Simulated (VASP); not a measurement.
# LiTi2P3 in VASP: single point with PBEsol

Aim: the single point of LiTi2P3 with PBEsol.

Program: VASP 6.6.1. These are calculated values, not measurements. Logs are shortened: lines on timing, memory, paths and dates and some standing lists are left out, and cuts for length are marked.

## Step 1: The cell of the first run

The typed cell holds 12 atoms: a = 6.029 Å, b = 7.110 Å, c = 7.322 Å, α = 75.37°, β = 107.28°, γ = 138.75°.

## Step 2: Single point, PBEsol

INCAR

```
SYSTEM = LiTi2P3
ALGO = Normal
EDIFF = 1E-6
ENCUT = 750
GGA = PS
GGA_COMPAT = .FALSE.
ISIF = 2
ISMEAR = -1
LASPH = .TRUE.
LCHARG = .FALSE.
LREAL = .FALSE.
LWAVE = .FALSE.
NBANDS = 54
NELM = 120
PREC = Accurate
SIGMA = 0.05
```

KPOINTS

```
k-points
0
G
  4 4 4
  0 0 0
```

POSCAR

```
LiTi2P3
1.0
    1.5645177761     -5.7432607795     -0.9540182872
    3.1383357706      6.3147818212      0.9115125702
   -0.0561905279      1.0641469001      7.2439361405
Li Ti P
2 4 6
Direct
   -0.0023648271     -0.0035828048      0.2508183057
   -0.0023965112     -0.0035702750      0.7508000110
    0.6620578253      0.2619505448      0.1014026079
    0.3331470446      0.7308656802     -0.0998099581
    0.6620697426      0.2619528116      0.6014073432
    0.3331342479      0.7308629118      0.4001878773
    0.1010130597      0.7783242986      0.0817111056
    0.8941902697      0.2144922364     -0.0801218380
    0.4976096896      0.4964125316      0.0008446148
    0.1010084595      0.7783236676      0.5817278068
    0.8941880821      0.2144931503      0.4198615684
    0.4976101363      0.4964128850      0.5008468611
```

Potentials or basis: VASP PAW PBE potentials, release 64 (Li_sv, Ti_sv, P).

Started as:

```
cat potpaw_PBE.64/Li_sv/POTCAR potpaw_PBE.64/Ti_sv/POTCAR potpaw_PBE.64/P/POTCAR > POTCAR
mpirun -np 1 vasp_std > vasp.out
```

OUTCAR:

```text
SYSTEM = LiTi2P3
   EDIFF = 1E-6
   ENCUT = 750
   GGA = PS
   ISIF = 2
   ISMEAR = -1
   LASPH = .TRUE.
   LREAL = .FALSE.
   NELM = 120
   PREC = Accurate

 ion  position               nearest neighbor table
   1  0.998  0.996  0.251-  11 2.68   7 2.68  10 2.71   8 2.71
   2  0.998  0.996  0.751-   8 2.68  10 2.68  11 2.71   7 2.71
   3  0.662  0.262  0.101-   9 2.39   7 2.40   7 2.42   8 2.42  11 2.43
   4  0.333  0.731  0.900-   9 2.39   8 2.40   8 2.42   7 2.42  10 2.43
   5  0.662  0.262  0.601-  12 2.39  10 2.40  10 2.42  11 2.42   8 2.43
   6  0.333  0.731  0.400-  12 2.40  11 2.40  11 2.42  10 2.42   7 2.43
   7  0.101  0.778  0.082-   3 2.40   3 2.42   4 2.42   6 2.43   9 2.44   1 2.68   2 2.71
   8  0.894  0.214  0.920-   4 2.40   4 2.42   3 2.42   5 2.43   9 2.44   2 2.68   1 2.71
   9  0.498  0.496  0.001-   3 2.39   4 2.39   7 2.44   8 2.44
  10  0.101  0.778  0.582-   5 2.40   5 2.42   6 2.42   4 2.43  12 2.44   2 2.68   1 2.71
  11  0.894  0.214  0.420-   6 2.40   6 2.42   5 2.42   3 2.43  12 2.44   1 2.68   2 2.71
  12  0.498  0.496  0.501-   5 2.39   6 2.40  10 2.44  11 2.44

  LATTYP: Found a triclinic cell.
 ALAT       =     7.1103077306
 B/A-ratio  =     0.6663065208
 C/A-ratio  =     1.0297581138
 COS(alpha) =     0.0010383203
 COS(beta)  =     0.2525203973
 COS(gamma) =     0.5441239695

  Lattice vectors:

 A1 = (  -3.1383357706,  -6.3147818212,  -0.9115125702)
 A2 = (  -4.7028535467,  -0.5715210417,   0.0425057170)
 A3 = (   0.0561905279,  -1.0641469001,  -7.2439361405)

Analysis of symmetry for initial positions (statically):
=====================================================================
 Subroutine PRICEL returns:
 Original cell was already a primitive cell.

 Routine SETGRP: Setting up the symmetry group for a
 triclinic supercell.

 Subroutine GETGRP returns: Found  1 space group operations
 (whereof  1 operations were pure point group operations)
 out of a pool of  2 trial point group operations.

The static configuration has the point symmetry C_1 .

Analysis of symmetry for dynamics (positions and initial velocities):
=====================================================================
 Subroutine PRICEL returns:
 Original cell was already a primitive cell.

 Routine SETGRP: Setting up the symmetry group for a
 triclinic supercell.

 Subroutine GETGRP returns: Found  1 space group operations
 (whereof  1 operations were pure point group operations)
 out of a pool of  2 trial point group operations.

The dynamic configuration has the point symmetry C_1 .

 Subroutine INISYM returns: Found  1 space group operations
 (whereof  1 operations are pure point group operations),
 and found     1 'primitive' translations

----------------------------------------------------------------------------------------

                                     Primitive cell

  volume of cell :     197.3858

  direct lattice vectors                    reciprocal lattice vectors
     1.564517776 -5.743260779 -0.954018287     0.226834362 -0.115434427  0.018717052
     3.138335771  6.314781821  0.911512570     0.205630744  0.057145232 -0.006799676
    -0.056190528  1.064146900  7.243936140     0.003999086 -0.022393233  0.141367121

  length of vectors
     6.028508202  7.110307731  7.321897077     0.255204355  0.213531768  0.143185588

  position of ions in fractional coordinates (direct lattice)
     0.997635173  0.996417195  0.250818306
     0.997603489  0.996429725  0.750800011
     0.662057825  0.261950545  0.101402608
     0.333147045  0.730865680  0.900190042
     0.662069743  0.261952812  0.601407343
     0.333134248  0.730862912  0.400187877
     0.101013060  0.778324299  0.081711106
     0.894190270  0.214492236  0.919878162
     0.497609690  0.496412532  0.000844615
     0.101008460  0.778323668  0.581727807
     0.894188082  0.214493150  0.419861568
     0.497610136  0.496412885  0.500846861

  ion indices of the primitive-cell ions
   primitive index   ion index
                 1           1
                 2           2
                 3           3
                 4           4
                 5           5
                 6           6
                 7           7
                 8           8
                 9           9
                10          10
                11          11
                12          12

----------------------------------------------------------------------------------------

 KPOINTS: k-points

Automatic generation of k-mesh.
 Grid dimensions read from file:
 generate k-points for:    4    4    4

 Generating k-lattice:

  Cartesian coordinates                     Fractional coordinates (reciprocal lattice)
     0.056708591 -0.028858607  0.004679263     0.250000000  0.000000000  0.000000000
     0.051407686  0.014286308 -0.001699919    -0.000000000  0.250000000  0.000000000
     0.000999771 -0.005598308  0.035341780     0.000000000  0.000000000  0.250000000

  Length of vectors
     0.063801089  0.053382942  0.035796397

  Shift w.r.t. Gamma in fractional coordinates (k-lattice)
     0.000000000  0.000000000  0.000000000

 Subroutine IBZKPT returns following result:
 ===========================================

 Found     36 irreducible k-points:

 Following reciprocal coordinates:
            Coordinates               Weight
  0.000000  0.000000  0.000000      1.000000
  0.250000  0.000000  0.000000      2.000000
  0.500000  0.000000  0.000000      1.000000
  0.000000  0.250000  0.000000      2.000000
  0.250000  0.250000 -0.000000      2.000000
  0.500000  0.250000  0.000000      2.000000
[... 16 lines left out ...]
 -0.000000 -0.250000  0.250000      2.000000
  0.250000 -0.250000  0.250000      2.000000
 [... further k-points ...]
   k-points           NKPTS =     36   k-points in BZ     NKDIM =     36   number of bands    NBANDS=     54
   number of dos      NEDOS =    301   number of ions     NIONS =     12
   total plane-waves  NPLWV = 241920
   dimension x,y,z NGX =    54 NGY =   64 NGZ =   70
   dimension x,y,z NGXF=   108 NGYF=  128 NGZF=  140
   ions per type =               2   4   6
   NGX,Y,Z   is equivalent  to a cutoff of  14.89, 14.96, 15.89 a.u.
   NGXF,Y,Z  is equivalent  to a cutoff of  29.78, 29.93, 31.79 a.u.
 SYSTEM =  LiTi2P3
   PREC   = accura    normal or accurate (medium, high low for compatibility)
   ISTART =      0    job   : 0-new  1-cont  2-samecut
   ICHARG =      2    charge: 1-file 2-atom 10-const
   ISPIN  =      1    spin polarized calculation?
   LNONCOLLINEAR =      F non collinear calculations
   LSORBIT =      F    spin-orbit coupling
   LASPH  =      T    aspherical Exc in radial PAW
   ENCUT  =  750.0 eV  55.12 Ry    7.42 a.u.  13.46 15.88 16.35*2*pi/ulx,y,z
   NELM   =    120;   NELMIN=  2; NELMDL= -5     # of ELM steps
   EDIFF  = 0.1E-05   stopping-criterion for ELM
   LREAL  =      F    real-space projection
   EDIFFG = 0.1E-04   stopping-criterion for IOM
   NSW    =      0    number of steps for IOM
   IBRION =     -1    ionic relax: 0-MD 1-quasi-New 2-CG
   NFREE  =      0    steps in history (QN), initial steepest desc. (CG)
   ISIF   =      2    stress and relaxation
   ISYM   =      2    0-nonsym 1-usesym 2-fastsym
   POTIM  = 0.5000    time-step for ionic-motion
   TEBEG  =    0.0;   TEEND  =   0.0 temperature during run
   PSTRESS=    0.0 pullay stress
   NELECT =      84.0000    total number of electrons
   NUPDOWN=      -1.0000    fix difference up-down
   EMIN   =  10.00;   EMAX   =-10.00  energy-range for DOS
   EFERMI =   0.00;   METHOD = LEGACY
   ISMEAR =    -1;   SIGMA  =   0.05  broadening in eV -4-tet -1-fermi 0-gaus
   EFERMI_NEDOS =   21; number of points for ismear=-14 and -15
   IALGO  =     38    algorithm
   IMIX   =      4    mixing-type and parameters
     AMIX     =   0.40;   BMIX     =  1.00
     AMIX_MAG =   1.60;   BMIX_MAG =  1.00
  volume/ion in A,a.u.               =      16.45       111.00
  Fermi-wavevector in a.u.,A,eV,Ry     =   1.231391  2.326991 20.630833  1.516323
  Thomas-Fermi vector in A             =   2.366202
   LORBIT       =      0    0 simple, 1 ext, 2 COOP (PROOUT), +10 PAW based schemes
   GGA     = PS    functional components
   LHFCALC =     F    Hartree Fock is set to
   AEXX    =    0.0000 exact exchange contribution
   IVDW    =     0    specifies the selected vdW correction
   LEPSILON=     F    determine dielectric tensor
   LRPA    =     F    only Hartree local field effects (RPA)
 non-spin polarized calculation
  energy-cutoff  :      750.00
  volume of cell :      197.39
 maximum number of plane-waves:      9239
 NGX is ok and might be reduce to    54
   NGX = 27   NGY = 31   NGZ = 33

 number of electron      84.0000001 magnetization

 Free energy of the ion-electron system (eV)
  ---------------------------------------------------
  ext. energy  EPLUGINS =         0.00000000
  ---------------------------------------------------
  free energy    TOTEN  =       -81.37925401 eV

  energy without entropy =      -81.32830348  energy(sigma->0) =      -81.35377874

 E-fermi :   6.7393     XC(G=0): -10.5178

 val. band max:        6.7360441866   @ k =  -0.2500   0.2500   0.2500
 cond. band min:       6.7434936133   @ k =  -0.0000  -0.2500   0.2500
 fundamental gap:      0.0074494267
 Fermi energy:         6.7392568856

 k-point     1 :       0.0000    0.0000    0.0000
  band No.  band energies     occupation
      1     -49.8079      2.00000
      2     -49.7917      2.00000
      3     -49.7913      2.00000
      4     -49.7797      2.00000
      5     -38.8309      2.00000
      6     -38.8300      2.00000
[... 46 lines left out ...]
     53       9.1225      0.00000
     54       9.3645      0.00000

 k-point     2 :       0.2500    0.0000    0.0000
  band No.  band energies     occupation
      1     -49.8038      2.00000
      2     -49.7916      2.00000
      3     -49.7913      2.00000
      4     -49.7838      2.00000
      5     -38.8309      2.00000
      6     -38.8300      2.00000
[... 46 lines left out ...]
     53       9.2707      0.00000
     54       9.3782      0.00000

 k-point     3 :       0.5000    0.0000    0.0000
  band No.  band energies     occupation
      1     -49.7949      2.00000
      2     -49.7925      2.00000
      3     -49.7915      2.00000
      4     -49.7912      2.00000
      5     -38.8309      2.00000
      6     -38.8300      2.00000
[... 46 lines left out ...]
     53       9.1313      0.00000
     54       9.5639      0.00000
[... 1084 lines left out ...]
 k-point    23 :      -0.0000   -0.2500    0.2500
  band No.  band energies     occupation
      1     -49.8026      2.00000
      2     -49.7957      2.00000
      3     -49.7879      2.00000
      4     -49.7842      2.00000
      5     -38.8307      2.00000
      6     -38.8301      2.00000
[... 46 lines left out ...]
     53       9.2146      0.00000
     54       9.4465      0.00000

 k-point    24 :       0.2500   -0.2500    0.2500
  band No.  band energies     occupation
      1     -49.8065      2.00000
      2     -49.7972      2.00000
      3     -49.7864      2.00000
      4     -49.7805      2.00000
      5     -38.8308      2.00000
      6     -38.8301      2.00000
[... 46 lines left out ...]
     53       9.5777      0.00000
     54       9.7181      0.00000

 [... further k-points ...]

------------------------ aborting loop because EDIFF is reached ----------------------------------------

  FORCE on cell =-STRESS in cart. coord.  units (eV):
  Direction    XX          YY          ZZ          XY          YZ          ZX
  --------------------------------------------------------------------------------------
  -------------------------------------------------------------------------------------
  Total        0.1245147      0.1363371      0.0892970      0.0332797      0.0018087      0.0006695
  in kB        1.0106836      1.1066456      0.7248224      0.2701308      0.0146811      0.0054346
  external PRESSURE =       0.9473839 kB  Pullay stress =       0.0000000 kB

 VOLUME and BASIS-vectors are now :
 -----------------------------------------------------------------------------
  energy-cutoff  :      750.00
  volume of cell :      197.39
      direct lattice vectors                 reciprocal lattice vectors
     1.564517776 -5.743260779 -0.954018287     0.226834362 -0.115434427  0.018717052
     3.138335771  6.314781821  0.911512570     0.205630744  0.057145232 -0.006799676
    -0.056190528  1.064146900  7.243936140     0.003999086 -0.022393233  0.141367121

 POSITION                                       TOTAL-FORCE (eV/Angst)
 -----------------------------------------------------------------------------------
      4.67382      0.82939      1.77340        -0.000008      0.000173     -0.000253
      4.64571      1.36170      5.39527         0.000078     -0.000016     -0.000204
      1.85219     -2.04030      0.34171         0.000454      0.001035      0.001891
      2.76433      3.65984      6.86928        -0.000591     -0.000880     -0.001587
      1.82412     -1.50828      3.96370         0.000179      0.001031      0.001904
      2.79240      3.12782      3.24731        -0.000208     -0.001240     -0.001411
      2.59609      4.42176      1.20499        -0.003114      0.010998     -0.001761
      2.02044     -2.80221      6.00598         0.003159     -0.011039      0.001677
      2.33638      0.27773     -0.01612        -0.000022      0.000140     -0.000141
      2.56798      4.95387      4.82709        -0.002782      0.010553     -0.002530
      2.04853     -3.33428      2.38389         0.002917     -0.010685      0.002573
      2.30829      0.80981      3.60586        -0.000060     -0.000069     -0.000159
 -----------------------------------------------------------------------------------
    total drift:                                0.000206      0.000087     -0.000096

  FREE ENERGIE OF THE ION-ELECTRON SYSTEM (eV)
  ---------------------------------------------------
  free  energy   TOTEN  =       -81.3792540065 eV

  energy  without entropy=      -81.3283034810  energy(sigma->0) =      -81.35377874
```

It took 44 min on 1 thread of Intel Xeon 8259CL, shared host; peak memory 0.87 GiB.

What came out:

```yaml
Free_energy: -81.3793 eV
Pressure: 0.1 GPa
Largest_force: 0.012 eV/Å
Band_gap_on_the_k_mesh: zero (bands 42 and 43 overlap by 0.88 eV)
```

Forces on the atoms (eV/Å):
```
Li   0.000  0.000  0.000
Li   0.000  0.000  0.000
Ti   0.000  0.001  0.002
Ti  -0.001 -0.001 -0.002
Ti   0.000  0.001  0.002
Ti   0.000 -0.001 -0.001
P   -0.003  0.011 -0.002
P    0.003 -0.011  0.002
P    0.000  0.000  0.000
P   -0.003  0.011 -0.003
P    0.003 -0.011  0.003
P    0.000  0.000  0.000
```

Levels at points of the mesh, in eV from the Fermi level:
```csv
k point,band 40,band 41,band 42,band 43,band 44,band 45
"(0.00, 0.00, 0.00)",-0.69,-0.40,-0.19,-0.07,0.10,0.66
"(0.50, 0.00, 0.00)",-0.56,-0.11,0.17,1.11,1.11,1.49
"(0.00, 0.50, 0.00)",-0.10,0.01,0.40,0.86,1.12,1.43
"(0.50, 0.50, 0.00)",-0.84,-0.69,-0.41,-0.39,-0.01,0.68
"(0.00, 0.00, 0.50)",-0.90,-0.57,-0.57,-0.25,-0.25,0.42
"(0.50, 0.00, 0.50)",-1.85,0.02,0.02,1.28,1.28,1.39
"(0.00, 0.50, 0.50)",-1.36,0.23,0.23,0.80,0.80,1.40
"(0.50, 0.50, 0.50)",-1.02,-0.69,-0.69,-0.45,-0.45,1.08
```

Caveat: the PAW data sets were made with another functional, which shifts forces and pressure a little.
